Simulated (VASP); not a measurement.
# Al15ZnN15 (a cell with a defect) in VASP: further runs

Runs on Al15ZnN15 (a cell with a defect). Level: PBE. Tasks: single point.

All numbers are computed with VASP 6.6.1; they aren't measurements. Logs are shortened: lines on timing, memory, paths and dates and some standing lists are left out, and cuts for length are marked.

### Step 1. The cell of the first run

The cell holds a defect, 31 atoms: a = 6.260 Å, b = 6.260 Å, c = 10.035 Å, α = 90.00°, β = 90.00°, γ = 120.00°.

### Step 2. Single point, PBE

Contents of INCAR:

```
PREC     = Accurate       # precision mode
ENCUT    = 520            # plane-wave cutoff, eV
EDIFF    = 1E-6           # SCF threshold, eV
ISMEAR   = -1             # smearing method
SIGMA    = 0.01           # smearing width, eV
LREAL    = Auto         
LASPH    = T              # aspherical terms in the spheres
NELM     = 120            # most SCF steps
ALGO     = Normal         # electronic algorithm
ISIF     = 2              # what is computed and relaxed
LWAVE    = F              # write WAVECAR
LCHARG   = T              # write CHGCAR
GGA      = PE             # functional
LELF     = T              # ELF
LVHAR    = T            
NBANDS   = 87             # bands
GGA_COMPAT= F
```

Contents of KPOINTS:

```
regular mesh
0
Gamma
  1 1 1
```

Contents of POSCAR:

```
Al15ZnN15
1.0
    6.2595139100      0.0000000600      0.0000000000
   -3.1297570100      5.4208980300      0.0000000000
    0.0000000000      0.0000000000     10.0348065900
Al Zn N
15 1 15
Direct
    0.3330524287      0.1665183654      0.2497089963
    0.3365153843      0.1630362815      0.7499783891
    0.1664477386      0.3330973492      1.0001866234
    0.3330624957      0.6662820778      0.2497155418
    0.1683723411      0.8340390244      0.4934326474
    0.3365516407      0.6732753759      0.7499716074
    0.1654665715      0.8325964212      0.9993814094
    0.8332815552      0.1665034676      0.2497017111
    0.6655412551      0.3312319945      0.4934294912
    0.8262290025      0.1629766427      0.7499851919
    0.6669478966      0.3340922716      0.9993770839
    0.8331475742      0.6664277013      0.2476966216
    0.6655419882      0.8340235725      0.4934253746
    0.8331446386      0.6664273854      0.7487588300
    0.6669605413      0.8325748267      0.9993724641
    0.1664154766      0.3330271250      0.5036869804
    0.1664574600      0.3331105592      0.1904226822
    0.3327010029      0.1668446474      0.9407140959
    0.3398654375      0.1597190524      0.4384820017
    0.3398612285      0.6798420829      0.4385007752
    0.1668650077      0.8333037406      0.1903177110
    0.3327235699      0.6656174179      0.9407037976
    0.1635029631      0.8316233288      0.6911923737
    0.8196833536      0.1596965511      0.4384829420
    0.6662612200      0.3327067513      0.1903246087
    0.8339215414      0.1668198088      0.9407199820
    0.6679314707      0.3360598242      0.6911988494
    0.8331670651      0.6664380478      0.4417464611
    0.6662859160      0.8332759583      0.1903239068
    0.8331424383      0.6664159278      0.9414019032
    0.6679466561      0.8315964009      0.6912004612
```

Potentials or basis: VASP PAW PBE potentials, release 64 (Al, Zn, N).

The run is started by

```
cat potpaw_PBE.64/Al/POTCAR potpaw_PBE.64/Zn/POTCAR potpaw_PBE.64/N/POTCAR > POTCAR
mpirun -np 1 vasp_gam > vasp.out
```

OUTCAR:

```text
PREC = Accurate
   ENCUT = 520
   EDIFF = 1E-6
   ISMEAR = -1
   LREAL = Auto
   LASPH = T
   NELM = 120
   ISIF = 2
   GGA = PE

 ion  position               nearest neighbor table
   1  0.333  0.167  0.250-  19 1.90  17 1.90  25 1.90  21 1.90   5 3.04   9 3.04   3 3.09  11 3.10
                             7 3.10  16 3.12   4 3.13   8 3.13  12 3.13  12 3.13   8 3.13   4 3.13
   2  0.337  0.163  0.750-  27 1.89  23 1.89  18 1.91  10 3.07   6 3.07  11 3.08   7 3.08  16 3.08
                             3 3.12  14 3.13  14 3.13   5 3.13   9 3.13   6 3.19  10 3.19
   3  0.166  0.333  0.000-  18 1.90  26 1.90  22 1.90  17 1.91   8 3.09   1 3.09   4 3.09   2 3.12
                             6 3.12  10 3.12   7 3.13  15 3.13  11 3.13  11 3.13  15 3.13   7 3.13
   4  0.333  0.666  0.250-  20 1.90  17 1.90  21 1.90  29 1.90   5 3.04  13 3.04   3 3.09   7 3.10
                            15 3.10  16 3.12   1 3.13   8 3.13  12 3.13  12 3.13   8 3.13   1 3.13
   5  0.168  0.834  0.493-  20 1.85  19 1.85  28 1.89  23 1.98   4 3.04   1 3.04  12 3.06  13 3.11
                             9 3.11  16 3.13   6 3.13  16 3.13   2 3.13  14 3.14   9 3.15  13 3.15
   6  0.337  0.673  0.750-  31 1.89  23 1.89  22 1.91  10 3.07   2 3.07  15 3.08   7 3.08  16 3.08
                             3 3.12  14 3.13  14 3.13   5 3.13  13 3.13   2 3.19  10 3.19
   7  0.165  0.833  0.999-  30 1.89  22 1.91  18 1.91  21 1.92  12 3.07   6 3.08   2 3.08  14 3.09
                             1 3.10   4 3.10  15 3.12  11 3.12   3 3.13   3 3.13  11 3.14  15 3.14
   8  0.833  0.167  0.250-  24 1.90  17 1.90  25 1.90  29 1.90   9 3.04  13 3.04   3 3.09  11 3.10
                            15 3.10  16 3.12   1 3.13   4 3.13  12 3.13  12 3.13   4 3.13   1 3.13
   9  0.666  0.331  0.493-  19 1.85  24 1.85  28 1.89  27 1.98   8 3.04   1 3.04  12 3.06   5 3.11
[... 16 lines left out ...]
  18  0.333  0.167  0.941-   3 1.90  11 1.91   7 1.91   2 1.91
  19  0.340  0.160  0.438-   9 1.85   5 1.85   1 1.90  16 1.99
  20  0.340  0.680  0.439-  13 1.85   5 1.85   4 1.90  16 1.99
  21  0.167  0.833  0.190-  12 1.90   1 1.90   4 1.90   7 1.92
  22  0.333  0.666  0.941-   3 1.90  15 1.91   7 1.91   6 1.91
  23  0.164  0.832  0.691-  14 1.88   6 1.89   2 1.89   5 1.98
  24  0.820  0.160  0.438-  13 1.85   9 1.85   8 1.90  16 1.99
  25  0.666  0.333  0.190-  12 1.90   1 1.90   8 1.90  11 1.92
  26  0.834  0.167  0.941-   3 1.90  15 1.91  11 1.91  10 1.91
  27  0.668  0.336  0.691-  14 1.88  10 1.89   2 1.89   9 1.98
  28  0.833  0.666  0.442-   9 1.89   5 1.89  13 1.89  12 1.95
  29  0.666  0.833  0.190-  12 1.90   8 1.90   4 1.90  15 1.92
  30  0.833  0.666  0.941-  11 1.89   7 1.89  15 1.89  14 1.93
  31  0.668  0.832  0.691-  14 1.88  10 1.89   6 1.89  13 1.98

  LATTYP: Found a hexagonal cell.
 ALAT       =     6.2595139100
 C/A-ratio  =     1.6031287308

  Lattice vectors:

 A1 = (   6.2595139100,   0.0000000600,   0.0000000000)
 A2 = (  -3.1297570100,   5.4208980300,   0.0000000000)
 A3 = (   0.0000000000,   0.0000000000,  10.0348065900)

Analysis of symmetry for initial positions (statically):
=====================================================================
 Subroutine PRICEL returns:
 Original cell was already a primitive cell.

 Routine SETGRP: Setting up the symmetry group for a
 hexagonal supercell.

 Subroutine GETGRP returns: Found  1 space group operations
 (whereof  1 operations were pure point group operations)
 out of a pool of 24 trial point group operations.

The static configuration has the point symmetry C_1 .

Analysis of symmetry for dynamics (positions and initial velocities):
=====================================================================
 Subroutine PRICEL returns:
 Original cell was already a primitive cell.

 Routine SETGRP: Setting up the symmetry group for a
 hexagonal supercell.

 Subroutine GETGRP returns: Found  1 space group operations
 (whereof  1 operations were pure point group operations)
 out of a pool of 24 trial point group operations.

[... 51 lines left out ...]
   TEBEG  =    0.0;   TEEND  =   0.0 temperature during run
   PSTRESS=    0.0 pullay stress
   NELECT =     132.0000    total number of electrons
   NUPDOWN=      -1.0000    fix difference up-down
   EMIN   =  10.00;   EMAX   =-10.00  energy-range for DOS
   EFERMI =   0.00;   METHOD = LEGACY
   ISMEAR =    -1;   SIGMA  =   0.01  broadening in eV -4-tet -1-fermi 0-gaus
   EFERMI_NEDOS =   21; number of points for ismear=-14 and -15
   IALGO  =     38    algorithm
   IMIX   =      4    mixing-type and parameters
     AMIX     =   0.40;   BMIX     =  1.00
     AMIX_MAG =   1.60;   BMIX_MAG =  1.00
  volume/ion in A,a.u.               =      10.98        74.12
  Fermi-wavevector in a.u.,A,eV,Ry     =   1.193693  2.255752 19.386971  1.424902
  Thomas-Fermi vector in A             =   2.329701
   LORBIT       =      0    0 simple, 1 ext, 2 COOP (PROOUT), +10 PAW based schemes
   GGA     = PE    functional components
   LHFCALC =     F    Hartree Fock is set to
   AEXX    =    0.0000 exact exchange contribution
   IVDW    =     0    specifies the selected vdW correction
   LEPSILON=     F    determine dielectric tensor
   LRPA    =     F    only Hartree local field effects (RPA)
 non-spin polarized calculation
  energy-cutoff  :      520.00
  volume of cell :      340.50
 maximum number of plane-waves:      4582
 NGX is ok and might be reduce to    48
   NGX = 23   NGY = 23   NGZ = 37

 number of electron     131.9999979 magnetization

 Free energy of the ion-electron system (eV)
  ---------------------------------------------------
  ext. energy  EPLUGINS =         0.00000000
  ---------------------------------------------------
  free energy    TOTEN  =      -213.42848662 eV

  energy without entropy =     -213.42848662  energy(sigma->0) =     -213.42848662

 E-fermi :   6.7153     XC(G=0): -10.7369

 val. band max:        6.4455189457   @ k =   0.0000   0.0000   0.0000
 cond. band min:       9.5316569914   @ k =   0.0000   0.0000   0.0000
 fundamental gap:      3.0861380457
 Fermi energy:         6.7152839319

 k-point     1 :       0.0000    0.0000    0.0000
  band No.  band energies     occupation
      1      -9.3367      2.00000
      2      -8.4951      2.00000
      3      -8.3402      2.00000
      4      -7.6302      2.00000
      5      -7.6300      2.00000
      6      -7.3227      2.00000
[... 70 lines left out ...]
     77      11.5891      0.00000
     78      11.5893      0.00000
 [bands above 78 left out]

------------------------ aborting loop because EDIFF is reached ----------------------------------------

  FORCE on cell =-STRESS in cart. coord.  units (eV):
  Direction    XX          YY          ZZ          XY          YZ          ZX
  --------------------------------------------------------------------------------------
  -------------------------------------------------------------------------------------
  Total       12.3442020     12.3328349    -14.6827594      0.0019855      0.0021784     -0.0002953
  in kB       58.0834959     58.0300100    -69.0871712      0.0093423      0.0102499     -0.0013894
  external PRESSURE =      15.6754449 kB  Pullay stress =       0.0000000 kB

 VOLUME and BASIS-vectors are now :
 -----------------------------------------------------------------------------
  energy-cutoff  :      520.00
  volume of cell :      340.50
      direct lattice vectors                 reciprocal lattice vectors
     6.259513910  0.000000060  0.000000000     0.159756813  0.092235641  0.000000000
    -3.129757010  5.420898030  0.000000000    -0.000000002  0.184471279  0.000000000
     0.000000000  0.000000000 10.034806590     0.000000000  0.000000000  0.099653141

 POSITION                                       TOTAL-FORCE (eV/Angst)
 -----------------------------------------------------------------------------------
      1.56358      0.90268      2.50578        -0.002608      0.000905      0.009644
      1.59616      0.88380      7.52589         0.012988     -0.006437      0.011147
     -0.00063      1.80569      0.00187        -0.001240     -0.000304     -0.008903
     -0.00049      3.61185      2.50585         0.000328     -0.004266      0.010190
     -1.55641      4.52124      4.95150        -0.007663     -0.003852      0.005063
     -0.00054      3.64976      7.52582         0.000282      0.013033      0.011824
[... 23 lines left out ...]
      3.12935      3.61257      9.44679        -0.000910      0.000505     -0.014295
      1.57833      4.50800      6.93606         0.018296     -0.010251     -0.022222
 -----------------------------------------------------------------------------------
    total drift:                                0.000900     -0.001793      0.024383

  FREE ENERGIE OF THE ION-ELECTRON SYSTEM (eV)
  ---------------------------------------------------
  free  energy   TOTEN  =      -213.4284866182 eV

  energy  without entropy=     -213.4284866182  energy(sigma->0) =     -213.42848662
```

It took 64 s on 1 thread of AMD EPYC 7R43 (Zen 3), shared host; peak memory 0.37 GiB.

What came out:

| Item | Value |
| --- | --- |
| Free energy | -213.4285 eV |
| Pressure | 1.6 GPa |
| Largest force | 0.052 eV/Å |
| Band gap on the k mesh | 3.09 eV |

Forces in eV/Å, atoms in the order of the input:
```
Al  -0.003  0.001  0.010
Al   0.013 -0.006  0.011
Al  -0.001  0.000 -0.009
Al   0.000 -0.004  0.010
Al  -0.008 -0.004  0.005
Al   0.000  0.013  0.012
Al  -0.009 -0.005 -0.003
Al   0.002  0.000  0.010
Al   0.000  0.007  0.006
Al  -0.009 -0.005  0.012
Al   0.000  0.011 -0.003
Al   0.000  0.000  0.005
Al   0.007 -0.004  0.007
Al  -0.001 -0.001 -0.015
Al   0.009 -0.005 -0.002
Zn   0.001  0.003  0.016
N    0.000  0.000 -0.002
N    0.001  0.000 -0.011
N    0.044 -0.026  0.005
N   -0.001  0.050  0.004
N    0.006  0.003  0.005
N    0.000  0.000 -0.010
N   -0.018 -0.010 -0.021
N   -0.045 -0.026  0.005
N    0.001 -0.006  0.003
N   -0.001  0.000 -0.011
N    0.000  0.021 -0.022
N    0.000  0.000  0.016
N   -0.007  0.004  0.003
N   -0.001  0.001 -0.014
N    0.018 -0.010 -0.022
```

Stress tensor (GPa, compression positive):
```
 5.81  0.00  0.00
 0.00  5.80  0.00
 0.00  0.00 -6.91
```

Caveat: the k points lie up to 1.16 Å⁻¹ apart, too coarse for converged energies, forces and pressures.

### Step 3. Single point, PBE

Contents of INCAR:

```
SYSTEM = Al15ZnN15
PREC = Accurate
ENCUT = 520
EDIFF = 1E-6
ISMEAR = -1
SIGMA = 0.01
LREAL = Auto
LASPH = .True.
NELM = 120
ALGO = Normal
ISIF = 2
LWAVE = .False.
LCHARG = .False.
GGA = PE
NBANDS = 87
GGA_COMPAT = .False.
```

Contents of KPOINTS:

```
Automatic mesh
0
Gamma
  1 1 1
  0 0 0
```

Contents of POSCAR:

```
Al15ZnN15
1.0
    6.2595139100      0.0000000600      0.0000000000
   -3.1297570100      5.4208980300      0.0000000000
    0.0000000000      0.0000000000     10.0348065900
Al Zn N
15 1 15
Direct
    0.3319921018      0.1666941483      0.2491913499
    0.3354551400      0.1632120684      0.7494606829
    0.1653874604      0.3332731920      0.9996689931
    0.3320021522      0.6664578378      0.2491978273
    0.1673120974      0.8342147306      0.4929149312
    0.3354912968      0.6734511440      0.7494539065
    0.1644063000      0.8327721653      0.9988636961
    0.8322212350      0.1666792006      0.2491840752
    0.6644809781      0.3314078129      0.4929118420
    0.8251688052      0.1631524787      0.7494675590
    0.6658876075      0.3342680401      0.9988594110
    0.8320872318      0.6666033801      0.2471789543
    0.6644817031      0.8341994140      0.4929076565
    0.8320844237      0.6666031956      0.7482411278
    0.6659002623      0.8327505766      0.9988548270
    0.1653551943      0.3332029085      0.5031693391
    0.1653972043      0.3332862895      0.1899050054
    0.3316406899      0.1670204780      0.9401963969
    0.3388051621      0.1598947213      0.4379642956
    0.3388009688      0.6800177681      0.4379831301
    0.1658047410      0.8334794281      0.1898000707
    0.3316632771      0.6657931878      0.9401861327
    0.1624426455      0.8317990793      0.6906746969
    0.8186231108      0.1598723950      0.4379652922
    0.6652008964      0.3328824763      0.1898069467
    0.8328612456      0.1669955688      0.9402022765
    0.6668712331      0.3362356108      0.6906811744
    0.8321068673      0.6666138950      0.4412287332
    0.6652256905      0.8334517519      0.1898062492
    0.8320822197      0.6665917584      0.9408842029
    0.6668863986      0.8317721409      0.6906827688
```

Potentials or basis: VASP PAW PBE potentials, release 64 (Al, Zn, N).

The run is started by

```
cat potpaw_PBE.64/Al/POTCAR potpaw_PBE.64/Zn/POTCAR potpaw_PBE.64/N/POTCAR > POTCAR
mpirun -np 1 vasp_gam > vasp.out
```

Run time: 64 s. Hardware: 1 thread of AMD EPYC 7R43 (Zen 3), shared host; peak memory 0.37 GiB.

Results (log left out):

| Quantity | Value |
| --- | --- |
| Free energy | -213.4285 eV |
| Pressure | 1.6 GPa |
| Largest force | 0.052 eV/Å |
| Band gap on the k mesh | 3.09 eV |

Forces in eV/Å, atoms in the order of the input:
```
Al  -0.002  0.001  0.008
Al   0.013 -0.005  0.012
Al  -0.001  0.000 -0.006
Al   0.000 -0.002  0.008
Al  -0.007 -0.006  0.003
Al   0.002  0.013  0.012
Al  -0.007 -0.004 -0.005
Al   0.001  0.000  0.009
Al  -0.001  0.008  0.006
Al  -0.008 -0.006  0.011
Al   0.000  0.008 -0.002
Al  -0.004  0.000  0.001
Al   0.005 -0.004  0.008
Al  -0.002  0.000 -0.016
Al   0.006 -0.006 -0.001
Zn   0.000  0.003  0.015
N    0.001  0.000  0.000
N    0.002 -0.001 -0.010
N    0.044 -0.026  0.006
N    0.000  0.051  0.005
N    0.007  0.003  0.006
N    0.001  0.001 -0.009
N   -0.019 -0.010 -0.021
N   -0.044 -0.025  0.005
N    0.001 -0.006  0.004
N    0.000  0.000 -0.010
N    0.000  0.022 -0.022
N    0.000  0.000  0.015
N   -0.006  0.004  0.004
N   -0.001  0.001 -0.015
N    0.019 -0.010 -0.022
```

Stress tensor (GPa, compression positive):
```
 5.80  0.00  0.00
 0.00  5.80  0.00
 0.00  0.00 -6.90
```

Levels at points of the mesh, in eV from the valence-band top:
```tsv
k point	band 62	band 63	band 64	band 65	band 66	band 67	band 68	band 69	band 70	band 71
(0.00, 0.00, 0.00)	-1.00	-1.00	-0.82	0.00	0.00	3.09	3.51	3.94	3.94	4.48
```

Caveat: the k points lie up to 1.16 Å⁻¹ apart, too coarse for converged energies, forces and pressures.

### Step 4. Single point, PBE

Contents of INCAR:

```
SYSTEM = Al15ZnN15
ALGO = Normal
EDIFF = 1E-6
ENCUT = 520
GGA = PE
GGA_COMPAT = .FALSE.
ISIF = 2
ISMEAR = -1
LASPH = .TRUE.
LCHARG = .FALSE.
LREAL = Auto
LWAVE = .FALSE.
NBANDS = 87
NELECT = 130.0
NELM = 120
PREC = Accurate
SIGMA = 0.01
```

Contents of KPOINTS:

```
k-points
0
G
  1 1 1
  0 0 0
```

Contents of POSCAR:

```
Al15ZnN15
1.0
    6.2595139100      0.0000000600      0.0000000000
   -3.1297570100      5.4208980300      0.0000000000
    0.0000000000      0.0000000000     10.0348065900
Al Zn N
15 1 15
Direct
    0.3350180118      0.1672681554      0.2424421559
    0.3394755251      0.1628230311      0.7511485307
    0.1676391146      0.3346034086      0.9963126041
    0.3350050034      0.6692094103      0.2424368424
    0.1617245092      0.8316262266      0.4984969353
    0.3394714277      0.6781883088      0.7511398111
    0.1656728915      0.8336092467      0.9959908777
    0.8330686141      0.1672758058      0.2424293551
    0.6706598267      0.3405493127      0.4984870946
    0.8240892526      0.1628208818      0.7511458651
    0.6686333373      0.3365804478      0.9959969859
    0.8343576543      0.6679347608      0.2443598188
    0.6706363997      0.8316697339      0.4984844575
    0.8343348113      0.6679548030      0.7498367512
    0.6686271997      0.8336092952      0.9959869014
    0.1676881149      0.3346497019      0.5157210595
    0.1676907724      0.3345759042      0.1886206328
    0.3337644838      0.1684961549      0.9396544237
    0.3407904108      0.1615030788      0.4340054874
    0.3407745441      0.6807846022      0.4340062802
    0.1675298603      0.8345036906      0.1878031302
    0.3337640269      0.6668145459      0.9396493881
    0.1646105117      0.8330800934      0.6892829312
    0.8215598108      0.1615482307      0.4339988195
    0.6677806081      0.3347678774      0.1878026452
    0.8354333912      0.1684938044      0.9396557135
    0.6692141012      0.3376853516      0.6892776926
    0.8343347584      0.6679512430      0.4388888383
    0.6677647031      0.8345070595      0.1877891492
    0.8343301429      0.6679437552      0.9398158767
    0.6692084831      0.8330951291      0.6892749061
```

The run is started by

```
cat potpaw_PBE.64/Al/POTCAR potpaw_PBE.64/Zn/POTCAR potpaw_PBE.64/N/POTCAR > POTCAR
mpirun -np 1 vasp_gam > vasp.out
```

Wall time 94 s (1 thread of AMD EPYC 7R43 (Zen 3), shared host); peak memory 0.38 GiB.

Results (log left out):

```yaml
Free_energy: -225.3316 eV
Largest_force: 0.043 eV/Å
```

Forces in eV/Å, atoms in the order of the input:
```
Al  -0.002  0.000 -0.002
Al   0.016 -0.010  0.016
Al   0.004  0.000  0.001
Al   0.002  0.001  0.001
Al   0.007  0.003 -0.012
Al  -0.002  0.017  0.017
Al   0.001  0.001  0.000
Al   0.002 -0.001  0.002
Al   0.000 -0.009 -0.012
Al  -0.018 -0.009  0.016
Al   0.002  0.003  0.001
Al   0.000  0.000 -0.001
Al  -0.007  0.004 -0.014
Al   0.000  0.001 -0.001
Al   0.002  0.000  0.002
Zn  -0.001  0.000  0.043
N   -0.001  0.001 -0.007
N   -0.004  0.002  0.005
N    0.035 -0.020 -0.010
N    0.001  0.040 -0.010
N    0.000  0.000 -0.002
N   -0.001 -0.004  0.005
N   -0.009 -0.005 -0.006
N   -0.035 -0.020 -0.009
N    0.000 -0.001 -0.001
N    0.003  0.002  0.004
N    0.000  0.010 -0.006
N    0.000  0.000 -0.004
N   -0.001  0.001  0.000
N   -0.001 -0.001 -0.010
N    0.009 -0.006 -0.006
```

Levels at points of the mesh, in eV from the Fermi level:
| k point | band 62 | band 63 | band 64 | band 65 | band 66 | band 67 | band 68 | band 69 |
| --- | --- | --- | --- | --- | --- | --- | --- | --- |
| (0.00, 0.00, 0.00) | -0.17 | -0.17 | -0.09 | 0.00 | 0.00 | 3.84 | 4.45 | 4.99 |

Caveat: the k points lie up to 1.16 Å⁻¹ apart, too coarse for converged energies, forces and pressures; the cell carries a net charge on a neutralising background, which shifts energy and pressure; the cell is charged against a uniform background, so pressure and absolute levels hang on convention.
